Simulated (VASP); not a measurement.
Input of a VASP 6.6.1 run:

Contents of INCAR:

```
SYSTEM = Ge2Sb2Te5
  ALGO = Normal
  EDIFF = 1E-6
  ENCUT = 520
  GGA = RP
  ISIF = 2
  ISMEAR = -1
  LASPH = .TRUE.
  LCHARG = .TRUE.
  LELF = .TRUE.
  LREAL = .FALSE.
  LVHAR = .TRUE.
  LWAVE = .FALSE.
  NBANDS = 44
  NELM = 60
  PREC = Accurate
  SIGMA = 0.05
```

The input KPOINTS:

```
k-points
0
G
  5 5 2
  0 0 0
```

The input POSCAR:

```
Ge2Sb2Te5
1.0
    4.3292290609      0.0000000000      0.0000000000
   -2.1646145305      3.7492223456      0.0000000000
    0.0000000000      0.0000000000     20.1060852115
Te Sb Ge
5 2 2
Direct
    0.6666666667      0.3333333333      0.3594621427
    0.3333333333      0.6666666667      0.6405378573
    0.3333333333      0.6666666667      0.1719315669
    0.6666666667      0.3333333333      0.8280684331
    0.0000000000      0.0000000000      0.0000000000
    0.0000000000      0.0000000000      0.2752558743
    0.0000000000      0.0000000000      0.7247441257
    0.6666666667      0.3333333333      0.0881777640
    0.3333333333      0.6666666667      0.9118222360
```

Potentials or basis: VASP PAW PBE potentials, release 64 (Te, Sb, Ge_d).

Command:

```bash
$ cat potpaw_PBE.64/Te/POTCAR potpaw_PBE.64/Sb/POTCAR potpaw_PBE.64/Ge_d/POTCAR > POTCAR
$ mpirun -np 1 vasp_std > vasp.out
```

Task: What does it give for the band gap on the k mesh?

Result: 0.94 eV (least direct gap 1.01 eV).

Task: Predict the pressure.

Result: -0.2 GPa.

Forces in eV/Å, atoms in the order of the input:
```
Te   0.000  0.000  0.008
Te   0.000  0.000 -0.008
Te   0.000  0.000  0.009
Te   0.000  0.000 -0.009
Te   0.000  0.000  0.000
Sb   0.000  0.000 -0.014
Sb   0.000  0.000  0.014
Ge   0.000  0.000  0.003
Ge   0.000  0.000 -0.003
```

Caveat: the PAW data sets were made with another functional, which shifts forces and pressure a little; spin-orbit coupling is left out, which moves the levels of the heavy elements. A k mesh can miss the band edges.

Timing: the RPBE single point behind this (9 atoms in its input) took 2.7 min of wall time on one MPI rank of Intel Xeon Platinum 8488C (Sapphire Rapids). The host was shared, so the time is rough.
